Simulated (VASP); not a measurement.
Write the native input for VASP 6.6.1 that does the following.

```yaml
Task: single point
Functional: PBE
Potentials_or_basis: VASP PAW PBE potentials, release 64 (Pd)
Cutoff: 500 eV
k_mesh: 18 × 18 × 18
Occupations: gaussian, width 0.1 eV
Spin: no spin polarisation
Dipole_correction: no
Further_INCAR_settings: ALGO = Normal; EDIFF = 1e-06; NBANDS = 11
```

The structure of Pd lies in POSCAR:

```
Pd
1.0
    0.0000000000      1.9710069356      1.9710069356
    1.9710069356      0.0000000000      1.9710069356
    1.9710069356      1.9710069356      0.0000000000
Pd
1
Direct
    0.0000000000      0.0000000000      0.0000000000
```

The input as run:

INCAR

```
  PREC = Accurate
  ENCUT = 500
  EDIFF = 1E-6
  ISMEAR = 0
  SIGMA = 0.1
  LREAL = F
  LASPH = T
  NELM = 120
  ALGO = Normal
  ISIF = 2
  LWAVE = F
  LCHARG = T
  GGA = PE
  LELF = T
  LVHAR = T
  NBANDS = 11
  GGA_COMPAT = F
```

KPOINTS

```
regular mesh
0
Gamma
  18 18 18
```

Potentials or basis: VASP PAW PBE potentials, release 64 (Pd).

Run with:

```console
$ cat potpaw_PBE.64/Pd/POTCAR > POTCAR
$ mpirun -np 1 vasp_std > vasp.out
```

It gave:

The pressure is -0.2 GPa and the band gap on the k mesh is zero (bands 5 and 6 overlap by 1.48 eV).

Wall time 25 s on 1 thread of Intel Xeon 8481C, with other jobs on the host, peak memory 0.15 GiB.
